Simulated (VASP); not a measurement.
The system is Cr.

```xyz
2
Lattice="3.1810 0.0000 0.0000 0.0000 3.1810 0.0000 0.0000 0.0000 3.1810" Properties=species:S:1:pos:R:3 pbc="T T T"
Cr    0.0000    0.0000    0.0000
Cr    1.5905    1.5905    1.5905
```

| Quantity | Value |
| --- | --- |
| Program | VASP 6.6.1 |
| Task | relaxation of cell and atoms |
| Functional | PBE |
| Potentials or basis | VASP PAW PBE potentials, release 64 (Cr_pv) |
| Cutoff | 500 eV |
| k mesh | 14 × 14 × 14 |
| Occupations | gaussian, width 0.1 eV |
| Spin | collinear spin, antiferromagnetic start |
| Starting moments | [3.91, -3.91] μB |
| Hubbard terms | Cr d U = 2.0 eV |

At the start: pressure -6.5 GPa; volume 16.09 Å³/atom.

Question: How do energy, volume and symmetry change on relaxing?

Answer: Over 3 steps the energy falls by 32.4 meV/atom and the volume is 14.64 Å³/atom (-9.1 %); space group Im-3m (No. 229, to 0.1 Å) before and after; moment 0.00 μB per cell.

The path:
```
step  energy change (eV)  largest force (eV/Å)  pressure (GPa)  volume (Å³)
   1              0.0000                0.0000           -6.49        32.19
   2             -0.0648                0.0000            0.07        29.25
   3             -0.0649                0.0000            0.00        29.27
```

Final structure:
```yaml
crystal:
  lattice:
    - [3.08184, 0.00000, 0.00000]
    - [0.00000, 3.08184, 0.00000]
    - [0.00000, 0.00000, 3.08184]
  atoms:
    - { symbol: Cr, position: [0.00000, 0.00000, 0.00000] }
    - { symbol: Cr, position: [0.50000, 0.50000, 0.50000] }
```

Caveat: the antiferromagnetic order is the one typed at the start, and another may lie lower; the U is typed as a test and isn't derived for this compound.

Run time: the PBE+U cell relaxation behind this (2 atoms in its input) took 5.1 min of wall time on one MPI rank of Intel Xeon 8259CL. Launch command: `mpirun -np 1 vasp_std > vasp.out`. The host was shared with other jobs.
